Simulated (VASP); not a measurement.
# Ti (I4_1/amd) in VASP: single point with PBEsol

Aim: the single point of Ti with PBEsol.

All numbers are computed with VASP 6.6.1; they aren't measurements. Logs are shortened: lines on timing, memory, paths and dates and some standing lists are left out, and cuts for length are marked.

### Step 1. The cell of the first run

It takes space group I4_1/amd (No. 141, tetragonal). The conventional cell has a = 5.041 Å, b = 5.041 Å, c = 2.750 Å, α = 90.00°, β = 90.00°, γ = 90.00°. Ti (site symmetry -4m2) has 10 Ti at 2.61 to 3.26 Å within 3.4 Å.

### Step 2. Single point, PBEsol

Input file INCAR:

```
SYSTEM = Ti
ALGO     = Normal         ! electronic algorithm
EDIFF    = 1E-6           ! SCF threshold, eV
ENCUT    = 500            ! plane-wave cutoff, eV
GGA      = PS             ! functional
GGA_COMPAT= .False.      
ISIF     = 2              ! what is computed and relaxed
ISMEAR   = 0              ! smearing method
LASPH    = .True.         ! aspherical terms in the spheres
LCHARG   = .True.         ! write CHGCAR
LELF     = .True.         ! ELF
LREAL    = .False.        ! projectors in reciprocal space
LVHAR    = .True.       
LWAVE    = .False.        ! write WAVECAR
NBANDS   = 19             ! bands
NELM     = 120            ! most SCF steps
PREC     = Accurate       ! precision mode
SIGMA    = 0.1            ! smearing width, eV
```

Input file KPOINTS:

```
k-points
0
Gamma
  8 8 8
  0 0 0
```

Input file POSCAR:

```
Ti
1.0
   -2.5205487218      2.5205487218      1.3750058557
    2.5205487218     -2.5205487218      1.3750058557
    2.5205487218      2.5205487218     -1.3750058557
Ti
2
Direct
    0.0000000000      0.0000000000      0.0000000000
    0.7500000000      0.2500000000      0.5000000000
```

Potentials or basis: VASP PAW PBE potentials, release 64 (Ti_sv).

Run with:

```
> cat potpaw_PBE.64/Ti_sv/POTCAR > POTCAR
> mpirun -np 1 vasp_std > vasp.out
```

OUTCAR:

```text
SYSTEM = Ti
   EDIFF = 1E-6
   ENCUT = 500
   GGA = PS
   ISIF = 2
   ISMEAR = 0
   LASPH = .True.
   LREAL = .False.
   NELM = 120
   PREC = Accurate

 ion  position               nearest neighbor table
   1  0.000  0.000  0.000-   2 2.61   2 2.61   2 2.61   2 2.61
   2  0.750  0.250  0.500-   1 2.61   1 2.61   1 2.61   1 2.61

  LATTYP: Found a body centered tetragonal cell.
 ALAT       =     5.0410974436
 C/A-ratio  =     0.5455184595

  Lattice vectors:

 A1 = (  -2.5205487218,   2.5205487218,   1.3750058557)
 A2 = (   2.5205487218,  -2.5205487218,   1.3750058557)
 A3 = (   2.5205487218,   2.5205487218,  -1.3750058557)

Analysis of symmetry for initial positions (statically):
=====================================================================
 Subroutine PRICEL returns:
 Original cell was already a primitive cell.

 Routine SETGRP: Setting up the symmetry group for a
 body centered tetragonal supercell.

 Subroutine GETGRP returns: Found 16 space group operations
 (whereof  8 operations were pure point group operations)
 out of a pool of 16 trial point group operations.

The static configuration has the point symmetry D_2d.
 The point group associated with its full space group is D_4h.

Analysis of symmetry for dynamics (positions and initial velocities):
=====================================================================
 Subroutine PRICEL returns:
 Original cell was already a primitive cell.

 Routine SETGRP: Setting up the symmetry group for a
 body centered tetragonal supercell.

 Subroutine GETGRP returns: Found 16 space group operations
 (whereof  8 operations were pure point group operations)
 out of a pool of 16 trial point group operations.

The dynamic configuration has the point symmetry D_2d.
 The point group associated with its full space group is D_4h.

 Subroutine INISYM returns: Found 16 space group operations
 (whereof  8 operations are pure point group operations),
 and found     1 'primitive' translations

----------------------------------------------------------------------------------------

                                     Primitive cell

  volume of cell :      34.9426

  direct lattice vectors                    reciprocal lattice vectors
    -2.520548722  2.520548722  1.375005856     0.000000000  0.198369504  0.363634815
     2.520548722 -2.520548722  1.375005856     0.198369504  0.000000000  0.363634815
     2.520548722  2.520548722 -1.375005856     0.198369504  0.198369504  0.000000000

  length of vectors
     3.820598490  3.820598490  3.820598490     0.414223054  0.414223054  0.280536843

  position of ions in fractional coordinates (direct lattice)
     0.000000000  0.000000000  0.000000000
     0.750000000  0.250000000  0.500000000

  ion indices of the primitive-cell ions
   primitive index   ion index
                 1           1
                 2           2

----------------------------------------------------------------------------------------

 KPOINTS: k-points

Automatic generation of k-mesh.
 Grid dimensions read from file:
 generate k-points for:    8    8    8

 Generating k-lattice:

  Cartesian coordinates                     Fractional coordinates (reciprocal lattice)
     0.000000000  0.024796188  0.045454352     0.125000000  0.000000000  0.000000000
     0.024796188  0.000000000  0.045454352     0.000000000  0.125000000  0.000000000
     0.024796188  0.024796188  0.000000000     0.000000000  0.000000000  0.125000000

  Length of vectors
     0.051777882  0.051777882  0.035067105

  Shift w.r.t. Gamma in fractional coordinates (k-lattice)
     0.000000000  0.000000000  0.000000000

 Subroutine IBZKPT returns following result:
 ===========================================

 Found     59 irreducible k-points:

 Following reciprocal coordinates:
            Coordinates               Weight
  0.000000  0.000000  0.000000      1.000000
  0.125000  0.000000  0.000000      8.000000
  0.250000  0.000000  0.000000      8.000000
  0.375000  0.000000  0.000000      8.000000
  0.500000  0.000000  0.000000      4.000000
  0.125000  0.125000  0.000000      8.000000
[... 16 lines left out ...]
  0.250000  0.125000  0.125000     16.000000
  0.375000  0.125000  0.125000      8.000000
 [... further k-points ...]
   k-points           NKPTS =     59   k-points in BZ     NKDIM =     59   number of bands    NBANDS=     19
   number of dos      NEDOS =    301   number of ions     NIONS =      2
   total plane-waves  NPLWV =  21952
   dimension x,y,z NGX =    28 NGY =   28 NGZ =   28
   dimension x,y,z NGXF=    56 NGYF=   56 NGZF=   56
   ions per type =               2
   NGX,Y,Z   is equivalent  to a cutoff of  12.18, 12.18, 12.18 a.u.
   NGXF,Y,Z  is equivalent  to a cutoff of  24.37, 24.37, 24.37 a.u.
 SYSTEM =  Ti
   PREC   = accura    normal or accurate (medium, high low for compatibility)
   ISTART =      0    job   : 0-new  1-cont  2-samecut
   ICHARG =      2    charge: 1-file 2-atom 10-const
   ISPIN  =      1    spin polarized calculation?
   LNONCOLLINEAR =      F non collinear calculations
   LSORBIT =      F    spin-orbit coupling
   LASPH  =      T    aspherical Exc in radial PAW
   ENCUT  =  500.0 eV  36.75 Ry    6.06 a.u.   6.97  6.97  6.97*2*pi/ulx,y,z
   NELM   =    120;   NELMIN=  2; NELMDL= -5     # of ELM steps
   EDIFF  = 0.1E-05   stopping-criterion for ELM
   LREAL  =      F    real-space projection
   EDIFFG = 0.1E-04   stopping-criterion for IOM
   NSW    =      0    number of steps for IOM
   IBRION =     -1    ionic relax: 0-MD 1-quasi-New 2-CG
   NFREE  =      0    steps in history (QN), initial steepest desc. (CG)
   ISIF   =      2    stress and relaxation
   ISYM   =      2    0-nonsym 1-usesym 2-fastsym
   POTIM  = 0.5000    time-step for ionic-motion
   TEBEG  =    0.0;   TEEND  =   0.0 temperature during run
   PSTRESS=    0.0 pullay stress
   NELECT =      24.0000    total number of electrons
   NUPDOWN=      -1.0000    fix difference up-down
   EMIN   =  10.00;   EMAX   =-10.00  energy-range for DOS
   EFERMI =   0.00;   METHOD = LEGACY
   ISMEAR =     0;   SIGMA  =   0.10  broadening in eV -4-tet -1-fermi 0-gaus
   EFERMI_NEDOS =   21; number of points for ismear=-14 and -15
   IALGO  =     38    algorithm
   IMIX   =      4    mixing-type and parameters
     AMIX     =   0.40;   BMIX     =  1.00
     AMIX_MAG =   1.60;   BMIX_MAG =  1.00
  volume/ion in A,a.u.               =      17.47       117.90
  Fermi-wavevector in a.u.,A,eV,Ry     =   1.444421  2.729559 28.386526  2.086351
  Thomas-Fermi vector in A             =   2.562717
   LORBIT       =      0    0 simple, 1 ext, 2 COOP (PROOUT), +10 PAW based schemes
   GGA     = PS    functional components
   LHFCALC =     F    Hartree Fock is set to
   AEXX    =    0.0000 exact exchange contribution
   IVDW    =     0    specifies the selected vdW correction
   LEPSILON=     F    determine dielectric tensor
   LRPA    =     F    only Hartree local field effects (RPA)
 non-spin polarized calculation
 Gauss-broadening in eV      SIGMA  =   0.10
  energy-cutoff  :      500.00
  volume of cell :       34.94
 maximum number of plane-waves:       904
   NGX = 13   NGY = 13   NGZ = 13

 number of electron      24.0000011 magnetization

 Free energy of the ion-electron system (eV)
  ---------------------------------------------------
  ext. energy  EPLUGINS =         0.00000000
  ---------------------------------------------------
  free energy    TOTEN  =       -15.81479734 eV

  energy without entropy =      -15.80026830  energy(sigma->0) =      -15.80753282

 E-fermi :   7.8141     XC(G=0): -11.5582

 val. band max:        7.7964440061   @ k =  -0.1250  -0.3750   0.1250
 cond. band min:       7.8223906447   @ k =  -0.3750   0.3750   0.1250
 fundamental gap:      0.0259466387
 Fermi energy:         7.8141079840

 k-point     1 :       0.0000    0.0000    0.0000
  band No.  band energies     occupation
      1     -48.4938      2.00000
      2     -48.2036      2.00000
      3     -25.1193      2.00000
      4     -25.1193      2.00000
      5     -24.3696      2.00000
      6     -24.3594      2.00000
[... 11 lines left out ...]
     18      11.9050      0.00000
     19      12.6365      0.00000

 k-point     2 :       0.1250    0.0000    0.0000
  band No.  band energies     occupation
      1     -48.4728      2.00000
      2     -48.2018      2.00000
      3     -25.1110      2.00000
      4     -25.0771      2.00000
      5     -24.4722      2.00000
      6     -24.4508      2.00000
[... 11 lines left out ...]
     18      11.8001      0.00000
     19      12.3444      0.00000

 k-point     3 :       0.2500    0.0000    0.0000
  band No.  band energies     occupation
      1     -48.4196      2.00000
      2     -48.1996      2.00000
      3     -25.0905      2.00000
      4     -24.9864      2.00000
      5     -24.7003      2.00000
      6     -24.6362      2.00000
[... 11 lines left out ...]
     18      11.4941      0.00000
     19      12.1782      0.00000

 k-point     4 :       0.3750    0.0000    0.0000
  band No.  band energies     occupation
      1     -48.3605      2.00000
      2     -48.2029      2.00000
      3     -25.0695      2.00000
      4     -25.0040      2.00000
      5     -24.8994      2.00000
      6     -24.7081      2.00000
[... 11 lines left out ...]
     18      11.3546      0.00000
     19      11.9222      0.00000

 k-point     5 :       0.5000    0.0000    0.0000
  band No.  band energies     occupation
      1     -48.3323      2.00000
      2     -48.2078      2.00000
      3     -25.0735      2.00000
      4     -25.0607      2.00000
      5     -24.9718      2.00000
      6     -24.6521      2.00000
[... 11 lines left out ...]
     18      11.3540      0.00000
     19      12.8287      0.00000
[... 334 lines left out ...]
      2     -48.3481      2.00000
      3     -24.7855      2.00000
      4     -24.7855      2.00000
      5     -24.7763      2.00000
      6     -24.7763      2.00000
[... 11 lines left out ...]
     18      11.0920      0.00000
     19      11.3387      0.00000

 k-point    22 :       0.1250    0.1250    0.1250
  band No.  band energies     occupation
      1     -48.4006      2.00000
      2     -48.2186      2.00000
      3     -25.0125      2.00000
      4     -24.9889      2.00000
      5     -24.6945      2.00000
      6     -24.6528      2.00000
[... 11 lines left out ...]
     18      11.1997      0.00000
     19      12.1491      0.00000

 k-point    23 :       0.2500    0.1250    0.1250
  band No.  band energies     occupation
      1     -48.3428      2.00000
      2     -48.2208      2.00000
      3     -25.0645      2.00000
      4     -24.9586      2.00000
      5     -24.8676      2.00000
      6     -24.7100      2.00000
[... 11 lines left out ...]
     18      11.5264      0.00000
     19      12.0427      0.00000

 k-point    24 :       0.3750    0.1250    0.1250
  band No.  band energies     occupation
      1     -48.3143      2.00000
      2     -48.2262      2.00000
      3     -25.1192      2.00000
      4     -25.0049      2.00000
      5     -24.8987      2.00000
      6     -24.6331      2.00000
[... 11 lines left out ...]
     18      11.9480      0.00000
     19      12.5388      0.00000

 [... further k-points ...]

------------------------ aborting loop because EDIFF is reached ----------------------------------------

  FORCE on cell =-STRESS in cart. coord.  units (eV):
  Direction    XX          YY          ZZ          XY          YZ          ZX
  --------------------------------------------------------------------------------------
  -------------------------------------------------------------------------------------
  Total       -1.1878628     -1.1878628     -0.4476429      0.0000000      0.0000000      0.0000000
  in kB      -54.4655807    -54.4655807    -20.5252078      0.0000000      0.0000000      0.0000000
  external PRESSURE =     -43.1521231 kB  Pullay stress =       0.0000000 kB

 VOLUME and BASIS-vectors are now :
 -----------------------------------------------------------------------------
  energy-cutoff  :      500.00
  volume of cell :       34.94
      direct lattice vectors                 reciprocal lattice vectors
    -2.520548722  2.520548722  1.375005856     0.000000000  0.198369504  0.363634815
     2.520548722 -2.520548722  1.375005856     0.198369504  0.000000000  0.363634815
     2.520548722  2.520548722 -1.375005856     0.198369504  0.198369504  0.000000000

 POSITION                                       TOTAL-FORCE (eV/Angst)
 -----------------------------------------------------------------------------------
      0.00000      0.00000      0.00000         0.000000     -0.000000     -0.000000
      0.00000      2.52055      0.68750        -0.000000      0.000000      0.000000
 -----------------------------------------------------------------------------------
    total drift:                               -0.000000      0.000000      0.000000

  FREE ENERGIE OF THE ION-ELECTRON SYSTEM (eV)
  ---------------------------------------------------
  free  energy   TOTEN  =       -15.8147973381 eV

  energy  without entropy=      -15.8002683011  energy(sigma->0) =      -15.80753282
```

Wall time 24 s (1 thread of Intel Xeon 8481C, shared host); peak memory 0.17 GiB.

What came out:

* Free energy: -15.8148 eV
* Pressure: -4.3 GPa
* Band gap on the k mesh: zero (bands 12 and 13 overlap by 0.41 eV)

Levels at points of the mesh, in eV from the Fermi level:
| k point | band 9 | band 10 | band 11 | band 12 | band 13 | band 14 | band 15 | band 16 |
| --- | --- | --- | --- | --- | --- | --- | --- | --- |
| (0.00, 0.00, 0.00) | -5.75 | -2.56 | -0.85 | -0.51 | 0.17 | 2.65 | 2.65 | 2.68 |
| (0.50, 0.00, 0.00) | -2.13 | -1.89 | -0.87 | -0.08 | 1.00 | 1.32 | 1.40 | 2.71 |
| (0.50, 0.50, 0.00) | -2.93 | -2.93 | -0.40 | -0.40 | 0.60 | 0.60 | 2.04 | 2.04 |
| (0.50, 0.50, 0.50) | -2.00 | -2.00 | 0.14 | 0.14 | 0.23 | 0.23 | 2.23 | 2.23 |

Caveat: the cell stands under tension; the PAW data sets were made with another functional, which shifts forces and pressure a little.

The gap in the log of VASP goes by the Fermi energy; the results here count the filled bands.